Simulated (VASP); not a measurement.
# Si3B (P-4m2) in VASP: notebook

Runs on Si3B. Level: PBE. Tasks: single point.

Program: VASP 6.6.1. These are calculated values, not measurements. Logs are shortened: lines on timing, memory, paths and dates and some standing lists are left out, and cuts for length are marked.

### Step 1. The cell of the first run

Symmetry: P-4m2, No. 115, tetragonal system. Conventional cell: a = 3.464 Å, b = 3.464 Å, c = 5.363 Å, α = 90.00°, β = 90.00°, γ = 90.00°. Si (site symmetry 2mm) has 2 B at 2.02 Å and 2 Si at 2.38 Å within 2.7 Å. Within 3.1 Å of Si (site symmetry -4m2) lie 4 Si at 2.38 Å. Within 2.7 Å of B (site symmetry -4m2) lie 4 Si at 2.02 Å.

### Step 2. Single point, PBE

INCAR

```
PREC = Accurate
ENCUT = 500
EDIFF = 1E-6
ISMEAR = 0
SIGMA = 0.1
LREAL = F
LASPH = T
NELM = 120
ALGO = Normal
ISIF = 2
LWAVE = F
LCHARG = F
GGA = PE
NBANDS = 16
GGA_COMPAT = F
```

KPOINTS

```
Automatic mesh
0
Gamma
  6 6 4
```

POSCAR

```
Si3B
1.0
    3.4641099284      0.0000000000      0.0000000000
    0.0000000000      3.4641099284      0.0000000000
    0.0000000000      0.0000000000      5.3630171781
Si B
3 1
Direct
    0.5000000000      0.0000000000      0.8048040467
    0.5000000000      0.5000000000      0.5000000000
    0.0000000000      0.5000000000      0.1951959533
    0.0000000000      0.0000000000      0.0000000000
```

Potentials or basis: VASP PAW PBE potentials, release 64 (Si, B).

On the command line:

```console
$ cat potpaw_PBE.64/Si/POTCAR potpaw_PBE.64/B/POTCAR > POTCAR
$ mpirun -np 1 vasp_std > vasp.out
```

OUTCAR:

```text
PREC = Accurate
   ENCUT = 500
   EDIFF = 1E-6
   ISMEAR = 0
   LREAL = F
   LASPH = T
   NELM = 120
   ISIF = 2
   GGA = PE

 ion  position               nearest neighbor table
   1  0.500  0.000  0.805-   4 2.02   4 2.02   2 2.38   2 2.38
   2  0.500  0.500  0.500-   1 2.38   3 2.38   1 2.38   3 2.38
   3  0.000  0.500  0.195-   4 2.02   4 2.02   2 2.38   2 2.38
   4  0.000  0.000  0.000-   1 2.02   3 2.02   3 2.02   1 2.02

  LATTYP: Found a simple tetragonal cell.
 ALAT       =     3.4641099284
 C/A-ratio  =     1.5481659904

  Lattice vectors:

 A1 = (   3.4641099284,   0.0000000000,   0.0000000000)
 A2 = (   0.0000000000,   3.4641099284,   0.0000000000)
 A3 = (   0.0000000000,   0.0000000000,   5.3630171781)

Analysis of symmetry for initial positions (statically):
=====================================================================
 Subroutine PRICEL returns:
 Original cell was already a primitive cell.

 Routine SETGRP: Setting up the symmetry group for a
 simple tetragonal supercell.

 Subroutine GETGRP returns: Found  8 space group operations
 (whereof  8 operations were pure point group operations)
 out of a pool of 16 trial point group operations.

The static configuration has the point symmetry D_2d.

Analysis of symmetry for dynamics (positions and initial velocities):
=====================================================================
 Subroutine PRICEL returns:
 Original cell was already a primitive cell.

 Routine SETGRP: Setting up the symmetry group for a
 simple tetragonal supercell.

 Subroutine GETGRP returns: Found  8 space group operations
 (whereof  8 operations were pure point group operations)
 out of a pool of 16 trial point group operations.

The dynamic configuration has the point symmetry D_2d.

 Subroutine INISYM returns: Found  8 space group operations
 (whereof  8 operations are pure point group operations),
 and found     1 'primitive' translations

----------------------------------------------------------------------------------------

                                     Primitive cell

  volume of cell :      64.3565

  direct lattice vectors                    reciprocal lattice vectors
     3.464109928  0.000000000  0.000000000     0.288674442  0.000000000  0.000000000
     0.000000000  3.464109928  0.000000000     0.000000000  0.288674442  0.000000000
     0.000000000  0.000000000  5.363017178     0.000000000  0.000000000  0.186462203

  length of vectors
     3.464109928  3.464109928  5.363017178     0.288674442  0.288674442  0.186462203

  position of ions in fractional coordinates (direct lattice)
     0.500000000  0.000000000  0.804804047
     0.500000000  0.500000000  0.500000000
     0.000000000  0.500000000  0.195195953
     0.000000000  0.000000000  0.000000000

  ion indices of the primitive-cell ions
   primitive index   ion index
                 1           1
                 2           2
                 3           3
                 4           4

----------------------------------------------------------------------------------------

 KPOINTS: Automatic mesh

Automatic generation of k-mesh.
 Grid dimensions read from file:
 generate k-points for:    6    6    4

 Generating k-lattice:

  Cartesian coordinates                     Fractional coordinates (reciprocal lattice)
     0.048112407  0.000000000  0.000000000     0.166666667  0.000000000  0.000000000
     0.000000000  0.048112407  0.000000000     0.000000000  0.166666667  0.000000000
     0.000000000  0.000000000  0.046615551     0.000000000  0.000000000  0.250000000

  Length of vectors
     0.048112407  0.048112407  0.046615551

  Shift w.r.t. Gamma in fractional coordinates (k-lattice)
     0.000000000  0.000000000  0.000000000

 Subroutine IBZKPT returns following result:
 ===========================================

 Found     30 irreducible k-points:

 Following reciprocal coordinates:
            Coordinates               Weight
  0.000000  0.000000  0.000000      1.000000
  0.166667  0.000000  0.000000      4.000000
  0.333333  0.000000  0.000000      4.000000
  0.500000  0.000000  0.000000      2.000000
  0.166667  0.166667  0.000000      4.000000
  0.333333  0.166667  0.000000      8.000000
[... 16 lines left out ...]
  0.333333  0.000000  0.500000      4.000000
  0.500000  0.000000  0.500000      2.000000
 [... further k-points ...]
   k-points           NKPTS =     30   k-points in BZ     NKDIM =     30   number of bands    NBANDS=     16
   number of dos      NEDOS =    301   number of ions     NIONS =      4
   total plane-waves  NPLWV =  31360
   dimension x,y,z NGX =    28 NGY =   28 NGZ =   40
   dimension x,y,z NGXF=    56 NGYF=   56 NGZF=   80
   ions per type =               3   1
   NGX,Y,Z   is equivalent  to a cutoff of  13.44, 13.44, 12.40 a.u.
   NGXF,Y,Z  is equivalent  to a cutoff of  26.87, 26.87, 24.80 a.u.
 SYSTEM =  unknown system
   PREC   = accura    normal or accurate (medium, high low for compatibility)
   ISTART =      0    job   : 0-new  1-cont  2-samecut
   ICHARG =      2    charge: 1-file 2-atom 10-const
   ISPIN  =      1    spin polarized calculation?
   LNONCOLLINEAR =      F non collinear calculations
   LSORBIT =      F    spin-orbit coupling
   LASPH  =      T    aspherical Exc in radial PAW
   ENCUT  =  500.0 eV  36.75 Ry    6.06 a.u.   6.32  6.32  9.78*2*pi/ulx,y,z
   NELM   =    120;   NELMIN=  2; NELMDL= -5     # of ELM steps
   EDIFF  = 0.1E-05   stopping-criterion for ELM
   LREAL  =      F    real-space projection
   EDIFFG = 0.1E-04   stopping-criterion for IOM
   NSW    =      0    number of steps for IOM
   IBRION =     -1    ionic relax: 0-MD 1-quasi-New 2-CG
   NFREE  =      0    steps in history (QN), initial steepest desc. (CG)
   ISIF   =      2    stress and relaxation
   ISYM   =      2    0-nonsym 1-usesym 2-fastsym
   POTIM  = 0.5000    time-step for ionic-motion
   TEBEG  =    0.0;   TEEND  =   0.0 temperature during run
   PSTRESS=    0.0 pullay stress
   NELECT =      15.0000    total number of electrons
   NUPDOWN=      -1.0000    fix difference up-down
   EMIN   =  10.00;   EMAX   =-10.00  energy-range for DOS
   EFERMI =   0.00;   METHOD = LEGACY
   ISMEAR =     0;   SIGMA  =   0.10  broadening in eV -4-tet -1-fermi 0-gaus
   EFERMI_NEDOS =   21; number of points for ismear=-14 and -15
   IALGO  =     38    algorithm
   IMIX   =      4    mixing-type and parameters
     AMIX     =   0.40;   BMIX     =  1.00
     AMIX_MAG =   1.60;   BMIX_MAG =  1.00
  volume/ion in A,a.u.               =      16.09       108.57
  Fermi-wavevector in a.u.,A,eV,Ry     =   1.007491  1.903881 13.810426  1.015038
  Thomas-Fermi vector in A             =   2.140299
   LORBIT       =      0    0 simple, 1 ext, 2 COOP (PROOUT), +10 PAW based schemes
   GGA     = PE    functional components
   LHFCALC =     F    Hartree Fock is set to
   AEXX    =    0.0000 exact exchange contribution
   IVDW    =     0    specifies the selected vdW correction
   LEPSILON=     F    determine dielectric tensor
   LRPA    =     F    only Hartree local field effects (RPA)
 non-spin polarized calculation
 Gauss-broadening in eV      SIGMA  =   0.10
  energy-cutoff  :      500.00
  volume of cell :       64.36
 maximum number of plane-waves:      1672
 NGX is ok and might be reduce to    28

 number of electron      15.0000000 magnetization

 Free energy of the ion-electron system (eV)
  ---------------------------------------------------
  ext. energy  EPLUGINS =         0.00000000
  ---------------------------------------------------
  free energy    TOTEN  =       -22.30437281 eV

  energy without entropy =      -22.29916531  energy(sigma->0) =      -22.30176906

 E-fermi :   5.7532     XC(G=0):  -9.9620

 val. band max:        5.7190908950   @ k =   0.3333   0.1667   0.5000
 cond. band min:       5.8269163348   @ k =   0.1667   0.0000   0.0000
 fundamental gap:      0.1078254398
 Fermi energy:         5.7531579651

 k-point     1 :       0.0000    0.0000    0.0000
  band No.  band energies     occupation
      1      -6.2568      2.00000
      2      -1.8113      2.00000
      3      -1.7438      2.00000
      4       3.8481      2.00000
      5       3.8481      2.00000
      6       6.7417      0.00000
[... 8 lines left out ...]
     15      14.5950      0.00000
     16      15.9316      0.00000

 k-point     2 :       0.1667    0.0000    0.0000
  band No.  band energies     occupation
      1      -5.9576      2.00000
      2      -1.7445      2.00000
      3      -1.4649      2.00000
      4       2.3754      2.00000
      5       4.0735      2.00000
      6       5.5347      1.99800
[... 8 lines left out ...]
     15      15.1716      0.00000
     16      15.3896      0.00000

 k-point     3 :       0.3333    0.0000    0.0000
  band No.  band energies     occupation
      1      -5.0801      2.00000
      2      -2.2505      2.00000
      3      -0.5526      2.00000
      4       1.2371      2.00000
      5       3.0806      2.00000
      6       3.9968      2.00000
[... 8 lines left out ...]
     15      14.4270      0.00000
     16      14.4408      0.00000

 k-point     4 :       0.5000    0.0000    0.0000
  band No.  band energies     occupation
      1      -3.8156      2.00000
      2      -3.6028      2.00000
      3       0.7634      2.00000
      4       1.1084      2.00000
      5       1.6813      2.00000
      6       2.7634      2.00000
[... 8 lines left out ...]
     15      13.9258      0.00000
     16      13.9663      0.00000
[... 324 lines left out ...]
 k-point    22 :       0.1667    0.0000    0.5000
  band No.  band energies     occupation
      1      -5.0521      2.00000
      2      -4.5663      2.00000
      3       1.8973      2.00000
      4       2.5440      2.00000
      5       4.1020      2.00000
      6       4.4332      2.00000
[... 8 lines left out ...]
     15      12.4174      0.00000
     16      13.7545      0.00000

 k-point    23 :       0.3333    0.0000    0.5000
  band No.  band energies     occupation
      1      -4.2413      2.00000
      2      -3.8147      2.00000
      3      -0.1985      2.00000
      4       0.7425      2.00000
      5       4.4674      2.00000
      6       4.9103      2.00000
[... 8 lines left out ...]
     15      14.1270      0.00000
     16      15.4156      0.00000

 k-point    24 :       0.5000    0.0000    0.5000
  band No.  band energies     occupation
      1      -3.3468      2.00000
      2      -3.3311      2.00000
      3      -1.4244      2.00000
      4      -0.4053      2.00000
      5       4.8757      2.00000
      6       5.2218      2.00000
[... 8 lines left out ...]
     15      13.9136      0.00000
     16      16.0527      0.00000

 [... further k-points ...]

------------------------ aborting loop because EDIFF is reached ----------------------------------------

  FORCE on cell =-STRESS in cart. coord.  units (eV):
  Direction    XX          YY          ZZ          XY          YZ          ZX
  --------------------------------------------------------------------------------------
  -------------------------------------------------------------------------------------
  Total       -0.0543358     -0.0543358     -0.1362634      0.0000000      0.0000000      0.0000000
  in kB       -1.3527089     -1.3527089     -3.3923229      0.0000000      0.0000000      0.0000000
  external PRESSURE =      -2.0325803 kB  Pullay stress =       0.0000000 kB

 VOLUME and BASIS-vectors are now :
 -----------------------------------------------------------------------------
  energy-cutoff  :      500.00
  volume of cell :       64.36
      direct lattice vectors                 reciprocal lattice vectors
     3.464109928  0.000000000  0.000000000     0.288674442  0.000000000  0.000000000
     0.000000000  3.464109928  0.000000000     0.000000000  0.288674442  0.000000000
     0.000000000  0.000000000  5.363017178     0.000000000  0.000000000  0.186462203

 POSITION                                       TOTAL-FORCE (eV/Angst)
 -----------------------------------------------------------------------------------
      1.73205      0.00000      4.31618        -0.000000      0.000000     -0.046797
      1.73205      1.73205      2.68151         0.000000     -0.000000      0.000000
      0.00000      1.73205      1.04684        -0.000000      0.000000      0.046797
      0.00000      0.00000      0.00000        -0.000000      0.000000      0.000000
 -----------------------------------------------------------------------------------
    total drift:                               -0.000000      0.000000      0.000000

  FREE ENERGIE OF THE ION-ELECTRON SYSTEM (eV)
  ---------------------------------------------------
  free  energy   TOTEN  =       -22.3043728080 eV

  energy  without entropy=      -22.2991653051  energy(sigma->0) =      -22.30176906
```

Wall time 22 s (1 thread of Intel Xeon 8481C, shared host); peak memory 0.18 GiB.

Results:

| Item | Value |
| --- | --- |
| Free energy | -22.3044 eV |
| Pressure | -0.2 GPa |
| Largest force | 0.047 eV/Å |
| Band gap on the k mesh | zero (an odd number of electrons rules out a gap without spin polarisation) |

Forces on the atoms (eV/Å):
```
Si   0.000  0.000 -0.047
Si   0.000  0.000  0.000
Si   0.000  0.000  0.047
B    0.000  0.000  0.000
```

Stress tensor (GPa, compression positive):
```
-0.14  0.00  0.00
 0.00 -0.14  0.00
 0.00  0.00 -0.34
```

Caveat: an odd number of electrons without spin polarisation forces a metal; a magnetic or distorted state may lie lower.

### Step 3. Single point, PBE

INCAR

```
PREC     = Accurate       # precision mode
ENCUT    = 500            # plane-wave cutoff, eV
EDIFF    = 1E-6           # SCF threshold, eV
ISMEAR   = 0              # smearing method
SIGMA    = 0.1            # smearing width, eV
LREAL    = False          # projectors in reciprocal space
LASPH    = True           # aspherical terms in the spheres
NELM     = 120            # most SCF steps
ALGO     = Normal         # electronic algorithm
ISIF     = 2              # what is computed and relaxed
LWAVE    = False          # write WAVECAR
LCHARG   = False          # write CHGCAR
GGA      = PE             # functional
NBANDS   = 16             # bands
GGA_COMPAT= False
```

KPOINTS

```
regular mesh
0
Gamma
  6 6 4
```

POSCAR

```
Si3B
1.0
    3.4571075337      0.0000000000      0.0000000000
    0.0000000000      3.4571075337      0.0000000000
    0.0000000000      0.0000000000      5.3758292495
Si B
3 1
Direct
    0.0000000000      0.5000000000      0.3061471791
    0.0000000000      0.0000000000      0.0000000000
    0.5000000000      0.0000000000      0.6938528209
    0.5000000000      0.5000000000      0.5000000000
```

Potentials or basis: VASP PAW PBE potentials, release 64 (Si, B).

On the command line:

```console
$ cat potpaw_PBE.64/Si/POTCAR potpaw_PBE.64/B/POTCAR > POTCAR
$ mpirun -np 1 vasp_std > vasp.out
```

Run time: 22 s. Hardware: 1 thread of Intel Xeon 8481C, shared host; peak memory 0.18 GiB.

The run converged. Its results:

| Property | Result |
| --- | --- |
| Free energy | -22.3023 eV |
| Pressure | -0.1 GPa |
| Largest force | 0.170 eV/Å |
| Band gap on the k mesh | zero (an odd number of electrons rules out a gap without spin polarisation) |

Forces in eV/Å, atoms in the order of the input:
```
Si   0.000  0.000 -0.170
Si   0.000  0.000  0.000
Si   0.000  0.000  0.170
B    0.000  0.000  0.000
```

Stress tensor (GPa, compression positive):
```
 0.17  0.00  0.00
 0.00  0.17  0.00
 0.00  0.00 -0.64
```

Levels at points of the mesh, in eV from the Fermi level:
| k point | band 4 | band 5 | band 6 | band 7 | band 8 | band 9 | band 10 | band 11 | band 12 | band 13 |
| --- | --- | --- | --- | --- | --- | --- | --- | --- | --- | --- |
| (0.00, 0.00, 0.00) | -1.92 | -1.92 | 0.97 | 1.66 | 1.66 | 2.02 | 2.57 | 4.17 | 4.17 | 4.51 |
| (0.50, 0.00, 0.00) | -4.66 | -4.10 | -3.01 | -0.62 | 0.94 | 4.27 | 4.73 | 5.42 | 6.35 | 6.60 |
| (0.50, 0.50, 0.00) | -6.83 | -2.43 | -2.43 | -2.42 | -2.02 | 0.25 | 1.65 | 1.65 | 2.23 | 11.01 |
| (0.00, 0.00, 0.50) | -2.45 | -1.55 | -1.55 | 0.33 | 0.33 | 2.60 | 3.07 | 4.52 | 4.66 | 6.88 |
| (0.50, 0.00, 0.50) | -6.16 | -0.91 | -0.56 | -0.23 | 1.14 | 2.63 | 2.94 | 4.81 | 4.99 | 5.02 |
| (0.50, 0.50, 0.50) | -6.56 | -3.94 | -3.42 | -3.42 | -2.75 | 4.15 | 4.65 | 4.65 | 4.90 | 5.41 |

Caveat: an odd number of electrons without spin polarisation forces a metal; a magnetic or distorted state may lie lower.

The gap in the log of VASP goes by the Fermi energy; the results here count the filled bands.